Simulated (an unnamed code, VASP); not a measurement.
## Two plane-wave programs on MgCd2O3

File INCAR:

```
SYSTEM = MgCd2O3
PREC = Accurate ; ENCUT = 840
EDIFF = 1E-6 ; ISMEAR = 0
SIGMA = 0.02 ; LREAL = .False.
LASPH = .True. ; NELM = 120
ALGO = Normal ; ISIF = 2
LWAVE = .False. ; LCHARG = .True.
GGA = PE ; LELF = .True.
LVHAR = .True. ; NBANDS = 43
GGA_COMPAT = .False.
```

KPOINTS

```
Automatic mesh
0
Gamma
  12 12 4
  0 0 0
```

The input POSCAR:

```
MgCd2O3
1.0
    3.2385399515      0.0000000000      0.0000000000
   -1.6192699758      2.8046578692      0.0000000000
    0.0000000000      0.0000000000      8.0896072522
Mg Cd O
1 2 3
Direct
    0.0000000000      0.0000000000      0.5000000000
    0.6666666667      0.3333333333      0.8232435534
    0.3333333333      0.6666666667      0.1767564466
    0.3333333333      0.6666666667      0.6413403241
    0.6666666667      0.3333333333      0.3586596759
    0.0000000000      0.0000000000      0.0000000000
```

Input for the unnamed code:

```yaml
crystal:
  lattice:
    - [3.2385399515, 0.0, 0.0]
    - [-1.6192699758, 2.8046578692, 0.0]
    - [0.0, 0.0, 8.0896072522]
  atoms:
    - { symbol: Mg, position: [0.0, 0.0, 0.5] }
    - { symbol: Cd, position: [0.6666666667, 0.3333333333, 0.8232435534] }
    - { symbol: Cd, position: [0.3333333333, 0.6666666667, 0.1767564466] }
    - { symbol: O, position: [0.3333333333, 0.6666666667, 0.6413403241] }
    - { symbol: O, position: [0.6666666667, 0.3333333333, 0.3586596759] }
    - { symbol: O, position: [0.0, 0.0, 0.0] }
basis:
  ecutwfc: 420
kpoints:
  mp_grid: { grid: [12, 12, 4] }
  band_path:
    path:
      - [[0.0, 0.0, 0.0], [0.5, 0.0, 0.0], [0.33333333, 0.33333333, 0.0], [0.0, 0.0, 0.0], [0.0, 0.0, 0.5], [0.5, 0.0, 0.5], [0.33333333, 0.33333333, 0.5], [0.0, 0.0, 0.5]]
      - [[0.5, 0.0, 0.5], [0.5, 0.0, 0.0]]
      - [[0.33333333, 0.33333333, 0.5], [0.33333333, 0.33333333, 0.0]]
    npoints: 14
hamiltonian:
  xc: pbe
scf:
  occupations: { method: gaussian, width: 0.02 }
  n_extra_bands: 15
output:
  forces: true
  stress: true
  eigenvalues: true
  populations: true
  dos: { projected: true, de: 0.02, nscf_kmesh: { grid: [18, 18, 6] } }
  bader: true
  write_density: true
  write_potential: true
  elf: true
  volumetric_format: npy
```

Alike in both runs: task single point; functional PBE; k mesh 12 × 12 × 4; occupations gaussian, width 0.02 eV; no spin polarisation.

```csv
,VASP,unnamed code
version,VASP 6.6.1,unnamed code
potentials or method,"VASP PAW PBE potentials, release 64 (Mg_sv, Cd_sv_GW, O)","scalar-relativistic, plane waves, PAW"
plane-wave cutoff (eV),840,420
valence electrons in the cell,68,68
```

|  | VASP | unnamed code | unnamed code less VASP |
| --- | --- | --- | --- |
| gap on the k mesh at the Fermi level (eV) | 0.60 | 0.60 | +0.001 |
| least direct gap on the mesh (eV) | 0.60 | 0.60 | +0.002 |
| pressure (GPa) | -0.2 | 0.0 | +0.21 |
| rms of the force components (eV/Å) | 0.005 | 0.001 | -0.0042 |

Atom by atom the forces differ by 0.004 eV/Å (rms over components).

Cost of the runs:

|  | unnamed code | VASP |
| --- | --- | --- |
| wall time | 86 s | not given |
| run on | 1 thread | 1 core |
| processor | Intel Xeon at 2.7 GHz | AMD EPYC 9R45 (Zen 5) |
| launch command | `dft run input.yaml --threads 1 --pin off --max-ram 2560MiB --backend cpu --events-out ev --progress --plain --runs-dir out` | `mpirun -np 1 vasp_std > vasp.out` |

Each run was timed once on a shared host, so it is rough. A time includes anything else that the run computed. The unnamed code was a development build. These times show the scale of the cost.
